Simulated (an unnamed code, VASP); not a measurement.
## One calculation of SnSe2, two programs

```xyz
6
Lattice="-3.8390 0.0000 0.0000 -1.9195 -3.3247 0.0000 0.0000 0.0000 11.7233" Properties=species:S:1:pos:R:3 pbc="T T T"
Sn    0.0000    0.0000    9.0174
Sn    0.0000    0.0000    3.0058
Se   -1.9195   -1.1082   10.6114
Se   -1.9195   -1.1082    4.5998
Se   -3.8390   -2.2165    1.4118
Se   -3.8390   -2.2165    7.4234
```

Alike in both runs: task single point; functional PBE; dispersion D3(BJ); k mesh 10 × 10 × 3; occupations gaussian, width 0.03 eV; no spin polarisation.

|  | VASP | unnamed code |
| --- | --- | --- |
| version | VASP 6.6.1 | unnamed code |
| potentials or method | VASP PAW PBE potentials, release 64 (Sn_d, Se) | scalar-relativistic, plane waves, PAW |
| plane-wave cutoff (eV) | 520 | 420 |
| valence electrons in the cell | 52 | 92 |

The unnamed code gave:

```
gap on the k mesh at the Fermi level (eV)                     : 0.22
least direct gap on the mesh (eV)                             : 0.69
pressure (GPa)                                                : 0.6
traceless stress, the component that is largest in VASP (GPa) : 0.08
rms of the force components (eV/Å)                            : 0.040
```

**Question.** Estimate VASP's values.

**Answer.** gap on the k mesh at the Fermi level (eV): 0.21; least direct gap on the mesh (eV): 0.68; pressure (GPa): 0.6; traceless stress, the component that is largest in VASP (GPa): 0.09; rms of the force components (eV/Å): 0.036.

Atom by atom the forces differ by 0.007 eV/Å (rms over components). VASP's potentials hold 52 valence electrons a cell and the unnamed code's 92, so a difference there can come from the potentials and not from the codes.

Time and hardware:

- unnamed code: 13 s of wall time on 2 threads of an Intel Xeon Platinum 8259CL (Skylake/Cascade Lake), started by `dft run input.yaml --threads 2 --pin off --max-ram 5120MiB --backend cpu --events-out ev --progress --plain --runs-dir out`.

Each run was timed once on a shared host, so it is rough. A run may also have computed things that aren't shown. The unnamed code was a development build.
